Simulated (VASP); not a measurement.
# Rh (Fm-3m) in VASP: single point with PBEsol

Aim: the single point of Rh with PBEsol.

Everything below comes from runs of VASP 6.6.1. Logs are shortened: lines on timing, memory, paths and dates and some standing lists are left out, and cuts for length are marked.

### 1 The cell of the first run

The structure is cubic, space group Fm-3m (No. 225). The conventional cell has a = 3.780 Å, b = 3.780 Å, c = 3.780 Å, α = 90.00°, β = 90.00°, γ = 90.00°. Rh (site symmetry m-3m) has 12 Rh at 2.67 Å within 3.5 Å.

### 2 Single point, PBEsol

The input, INCAR:

```
SYSTEM = Rh
PREC = Accurate ; ENCUT = 500
EDIFF = 1E-6 ; ISMEAR = 0
SIGMA = 0.1 ; LREAL = .False.
LASPH = .True. ; NELM = 120
ALGO = Normal ; ISIF = 2
LWAVE = .False. ; LCHARG = .True.
GGA = PS ; LELF = .True.
LVHAR = .True. ; NBANDS = 14
GGA_COMPAT = .False.
```

The input, KPOINTS:

```
Automatic mesh
0
Gamma
  18 18 18
  0 0 0
```

The input, POSCAR:

```
Rh
1.0
    0.0000000000      1.8900863202      1.8900863202
    1.8900863202      0.0000000000      1.8900863202
    1.8900863202      1.8900863202      0.0000000000
Rh
1
Direct
    0.0000000000      0.0000000000      0.0000000000
```

Potentials or basis: VASP PAW PBE potentials, release 64 (Rh_pv).

On the command line:

```bash
cat potpaw_PBE.64/Rh_pv/POTCAR > POTCAR
mpirun -np 1 vasp_std > vasp.out
```

OUTCAR:

```text
SYSTEM = Rh
   PREC = Accurate
   ENCUT = 500
   EDIFF = 1E-6
   ISMEAR = 0
   LREAL = .False.
   LASPH = .True.
   NELM = 120
   ISIF = 2
   GGA = PS

 ion  position               nearest neighbor table
   1  0.000  0.000  0.000-

  LATTYP: Found a face centered cubic cell.
 ALAT       =     3.7801726404

  Lattice vectors:

 A1 = (   0.0000000000,   1.8900863202,   1.8900863202)
 A2 = (   1.8900863202,   0.0000000000,   1.8900863202)
 A3 = (   1.8900863202,   1.8900863202,   0.0000000000)

Analysis of symmetry for initial positions (statically):
=====================================================================
 Subroutine PRICEL returns:
 Original cell was already a primitive cell.

 Routine SETGRP: Setting up the symmetry group for a
 face centered cubic supercell.

 Subroutine GETGRP returns: Found 48 space group operations
 (whereof 48 operations were pure point group operations)
 out of a pool of 48 trial point group operations.

The static configuration has the point symmetry O_h .

Analysis of symmetry for dynamics (positions and initial velocities):
=====================================================================
 Subroutine PRICEL returns:
 Original cell was already a primitive cell.

 Routine SETGRP: Setting up the symmetry group for a
 face centered cubic supercell.

 Subroutine GETGRP returns: Found 48 space group operations
 (whereof 48 operations were pure point group operations)
 out of a pool of 48 trial point group operations.

The dynamic configuration has the point symmetry O_h .

 Subroutine INISYM returns: Found 48 space group operations
 (whereof 48 operations are pure point group operations),
 and found     1 'primitive' translations

----------------------------------------------------------------------------------------

                                     Primitive cell

  volume of cell :      13.5044

  direct lattice vectors                    reciprocal lattice vectors
     0.000000000  1.890086320  1.890086320    -0.264538183  0.264538183  0.264538183
     1.890086320  0.000000000  1.890086320     0.264538183 -0.264538183  0.264538183
     1.890086320  1.890086320  0.000000000     0.264538183  0.264538183 -0.264538183

  length of vectors
     2.672985708  2.672985708  2.672985708     0.458193573  0.458193573  0.458193573

  position of ions in fractional coordinates (direct lattice)
     0.000000000  0.000000000  0.000000000

  ion indices of the primitive-cell ions
   primitive index   ion index
                 1           1

----------------------------------------------------------------------------------------

 KPOINTS: Automatic mesh

Automatic generation of k-mesh.
 Grid dimensions read from file:
 generate k-points for:   18   18   18

 Generating k-lattice:

  Cartesian coordinates                     Fractional coordinates (reciprocal lattice)
    -0.014696566  0.014696566  0.014696566     0.055555556  0.000000000  0.000000000
     0.014696566 -0.014696566  0.014696566     0.000000000  0.055555556  0.000000000
     0.014696566  0.014696566 -0.014696566     0.000000000  0.000000000  0.055555556

  Length of vectors
     0.025455198  0.025455198  0.025455198

  Shift w.r.t. Gamma in fractional coordinates (k-lattice)
     0.000000000  0.000000000  0.000000000

 Subroutine IBZKPT returns following result:
 ===========================================

 Found    195 irreducible k-points:

 Following reciprocal coordinates:
            Coordinates               Weight
  0.000000  0.000000  0.000000      1.000000
  0.055556  0.000000  0.000000      8.000000
  0.111111  0.000000  0.000000      8.000000
  0.166667  0.000000  0.000000      8.000000
  0.222222  0.000000  0.000000      8.000000
  0.277778  0.000000  0.000000      8.000000
[... 16 lines left out ...]
 -0.277778  0.055556  0.000000     24.000000
 -0.222222  0.055556  0.000000     24.000000
 [... further k-points ...]
   k-points           NKPTS =    195   k-points in BZ     NKDIM =    195   number of bands    NBANDS=     14
   number of dos      NEDOS =    301   number of ions     NIONS =      1
   total plane-waves  NPLWV =   8000
   dimension x,y,z NGX =    20 NGY =   20 NGZ =   20
   dimension x,y,z NGXF=    40 NGYF=   40 NGZF=   40
   ions per type =               1
   NGX,Y,Z   is equivalent  to a cutoff of  12.44, 12.44, 12.44 a.u.
   NGXF,Y,Z  is equivalent  to a cutoff of  24.88, 24.88, 24.88 a.u.
 SYSTEM =  Rh
   PREC   = accura    normal or accurate (medium, high low for compatibility)
   ISTART =      0    job   : 0-new  1-cont  2-samecut
   ICHARG =      2    charge: 1-file 2-atom 10-const
   ISPIN  =      1    spin polarized calculation?
   LNONCOLLINEAR =      F non collinear calculations
   LSORBIT =      F    spin-orbit coupling
   LASPH  =      T    aspherical Exc in radial PAW
   ENCUT  =  500.0 eV  36.75 Ry    6.06 a.u.   4.87  4.87  4.87*2*pi/ulx,y,z
   NELM   =    120;   NELMIN=  2; NELMDL= -5     # of ELM steps
   EDIFF  = 0.1E-05   stopping-criterion for ELM
   LREAL  =      F    real-space projection
   EDIFFG = 0.1E-04   stopping-criterion for IOM
   NSW    =      0    number of steps for IOM
   IBRION =     -1    ionic relax: 0-MD 1-quasi-New 2-CG
   NFREE  =      0    steps in history (QN), initial steepest desc. (CG)
   ISIF   =      2    stress and relaxation
   ISYM   =      2    0-nonsym 1-usesym 2-fastsym
   POTIM  = 0.5000    time-step for ionic-motion
   TEBEG  =    0.0;   TEEND  =   0.0 temperature during run
   PSTRESS=    0.0 pullay stress
   NELECT =      15.0000    total number of electrons
   NUPDOWN=      -1.0000    fix difference up-down
   EMIN   =  10.00;   EMAX   =-10.00  energy-range for DOS
   EFERMI =   0.00;   METHOD = LEGACY
   ISMEAR =     0;   SIGMA  =   0.10  broadening in eV -4-tet -1-fermi 0-gaus
   EFERMI_NEDOS =   21; number of points for ismear=-14 and -15
   IALGO  =     38    algorithm
   IMIX   =      4    mixing-type and parameters
     AMIX     =   0.40;   BMIX     =  1.00
     AMIX_MAG =   1.60;   BMIX_MAG =  1.00
  volume/ion in A,a.u.               =      13.50        91.13
  Fermi-wavevector in a.u.,A,eV,Ry     =   1.695432  3.203901 39.109789  2.874488
  Thomas-Fermi vector in A             =   2.776477
   LORBIT       =      0    0 simple, 1 ext, 2 COOP (PROOUT), +10 PAW based schemes
   GGA     = PS    functional components
   LHFCALC =     F    Hartree Fock is set to
   AEXX    =    0.0000 exact exchange contribution
   IVDW    =     0    specifies the selected vdW correction
   LEPSILON=     F    determine dielectric tensor
   LRPA    =     F    only Hartree local field effects (RPA)
 non-spin polarized calculation
 Gauss-broadening in eV      SIGMA  =   0.10
  energy-cutoff  :      500.00
  volume of cell :       13.50
 maximum number of plane-waves:       351
   NGX =  9   NGY =  9   NGZ =  9

 number of electron      15.0000006 magnetization

 Free energy of the ion-electron system (eV)
  ---------------------------------------------------
  ext. energy  EPLUGINS =         0.00000000
  ---------------------------------------------------
  free energy    TOTEN  =        -8.14113415 eV

  energy without entropy =       -8.13454324  energy(sigma->0) =       -8.13783869

 E-fermi :  12.0945     XC(G=0): -14.3347

 val. band max:       12.0878028190   @ k =   0.5000   0.2222   0.1111
 cond. band min:      12.0974081984   @ k =   0.5000   0.3889   0.0556
 fundamental gap:      0.0096053794
 Fermi energy:        12.0945227990

 k-point     1 :       0.0000    0.0000    0.0000
  band No.  band energies     occupation
      1     -34.2832      2.00000
      2     -34.2832      2.00000
      3     -34.2832      2.00000
      4       3.8995      2.00000
      5       8.9016      2.00000
      6       8.9016      2.00000
      7       8.9016      2.00000
      8      11.0739      2.00000
      9      11.0739      2.00000
     10      28.0070      0.00000
     11      32.3916      0.00000
     12      33.5597      0.00000
     13      33.5597      0.00000
     14      33.5597      0.00000

 k-point     2 :       0.0556    0.0000    0.0000
  band No.  band energies     occupation
      1     -34.3077      2.00000
      2     -34.2865      2.00000
      3     -34.2865      2.00000
      4       4.0266      2.00000
      5       8.8437      2.00000
      6       8.9520      2.00000
      7       8.9520      2.00000
      8      11.0449      2.00000
      9      11.0449      2.00000
     10      28.1958      0.00000
     11      32.3885      0.00000
     12      32.8599      0.00000
     13      33.7482      0.00000
     14      33.7482      0.00000

 k-point     3 :       0.1111    0.0000    0.0000
  band No.  band energies     occupation
      1     -34.3780      2.00000
      2     -34.2959      2.00000
      3     -34.2959      2.00000
      4       4.3910      2.00000
      5       8.6990      2.00000
      6       9.0838      2.00000
      7       9.0838      2.00000
      8      10.9822      2.00000
      9      10.9822      2.00000
     10      28.7025      0.00000
     11      31.3942      0.00000
     12      32.3958      0.00000
     13      34.2954      0.00000
     14      34.2954      0.00000
[... 324 lines left out ...]
 k-point    23 :      -0.2778    0.0556    0.0000
  band No.  band energies     occupation
      1     -34.7928      2.00000
      2     -34.3796      2.00000
      3     -34.3453      2.00000
      4       6.0203      2.00000
      5       9.0345      2.00000
      6       9.2549      2.00000
      7       9.2566      2.00000
      8      11.2493      2.00000
      9      12.0334      1.61243
     10      25.8854      0.00000
     11      29.3526      0.00000
     12      32.3932      0.00000
     13      34.9004      0.00000
     14      37.3010      0.00000

 k-point    24 :      -0.2222    0.0556    0.0000
  band No.  band energies     occupation
      1     -34.6620      2.00000
      2     -34.3603      2.00000
      3     -34.3262      2.00000
      4       5.7608      2.00000
      5       8.5412      2.00000
      6       9.3065      2.00000
      7       9.3613      2.00000
      8      10.8664      2.00000
      9      11.5715      2.00000
     10      27.6180      0.00000
     11      29.8084      0.00000
     12      32.3934      0.00000
     13      35.1397      0.00000
     14      36.9692      0.00000

 [... further k-points ...]

------------------------ aborting loop because EDIFF is reached ----------------------------------------

  FORCE on cell =-STRESS in cart. coord.  units (eV):
  Direction    XX          YY          ZZ          XY          YZ          ZX
  --------------------------------------------------------------------------------------
  -------------------------------------------------------------------------------------
  Total       -0.0068815     -0.0068815     -0.0068815      0.0000000     -0.0000000     -0.0000000
  in kB       -0.8164243     -0.8164243     -0.8164243      0.0000000     -0.0000000     -0.0000000
  external PRESSURE =      -0.8164243 kB  Pullay stress =       0.0000000 kB

 VOLUME and BASIS-vectors are now :
 -----------------------------------------------------------------------------
  energy-cutoff  :      500.00
  volume of cell :       13.50
      direct lattice vectors                 reciprocal lattice vectors
     0.000000000  1.890086320  1.890086320    -0.264538183  0.264538183  0.264538183
     1.890086320  0.000000000  1.890086320     0.264538183 -0.264538183  0.264538183
     1.890086320  1.890086320  0.000000000     0.264538183  0.264538183 -0.264538183

 POSITION                                       TOTAL-FORCE (eV/Angst)
 -----------------------------------------------------------------------------------
      0.00000      0.00000      0.00000         0.000000     -0.000000      0.000000
 -----------------------------------------------------------------------------------
    total drift:                                0.000000      0.000000      0.000000

  FREE ENERGIE OF THE ION-ELECTRON SYSTEM (eV)
  ---------------------------------------------------
  free  energy   TOTEN  =        -8.1411341464 eV

  energy  without entropy=       -8.1345432426  energy(sigma->0) =       -8.13783869
```

It took 32 s on 1 thread of Intel Xeon (Emerald Rapids), shared host; peak memory 0.15 GiB.

Results:

```yaml
Free_energy: -8.1411 eV
Pressure: -0.1 GPa
Band_gap_on_the_k_mesh: zero (an odd number of electrons rules out a gap without spin polarisation)
```

Caveat: the PAW data sets were made with another functional, which shifts forces and pressure a little.
